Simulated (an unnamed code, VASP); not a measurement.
Tl: VASP beside the unnamed code

```
CELL_PARAMETERS angstrom
3.41076 0.00000 0.00000
-1.70538 2.95380 0.00000
0.00000 0.00000 5.41642
ATOMIC_POSITIONS crystal
Tl 0.33333 0.66667 0.25000
Tl 0.66667 0.33333 0.75000
```

Alike in both runs: functional LDA; k mesh 16 × 16 × 10; occupations fermi-dirac, width 0.1 eV; no spin polarisation.

The unnamed code relaxed the structure, and its values are those at the end. VASP's run is a single point on that final structure, the one shown.

```csv
,VASP,unnamed code
version,VASP 6.6.1,unnamed code
potentials or method,"VASP PAW LDA potentials, release 64 (Tl_d)","PAW with the unnamed code's default frozen-core files, scalar-relativistic"
plane-wave cutoff (eV),520,420
valence electrons in the cell,26,26
```

|  | VASP | unnamed code | unnamed code less VASP |
| --- | --- | --- | --- |
| pressure (GPa) | 0.1 | 0.0 | -0.07 |

LDA's correlation is that of Perdew and Zunger in VASP and of Perdew and Wang (1992) in the unnamed code.

Spin-orbit coupling is off throughout.

Run times:

- unnamed code: 21 s of wall time on 1 thread of an Intel Xeon Platinum 8375C (Ice Lake), started by `dft run input.yaml --threads 1 --pin off --max-ram 3072MiB --backend cpu --events-out ev --progress --plain --runs-dir out`.

Each run was timed once on a shared host, so it is rough. The unnamed code's time covers its whole relaxation, of 4 steps. The unnamed code was a development build.
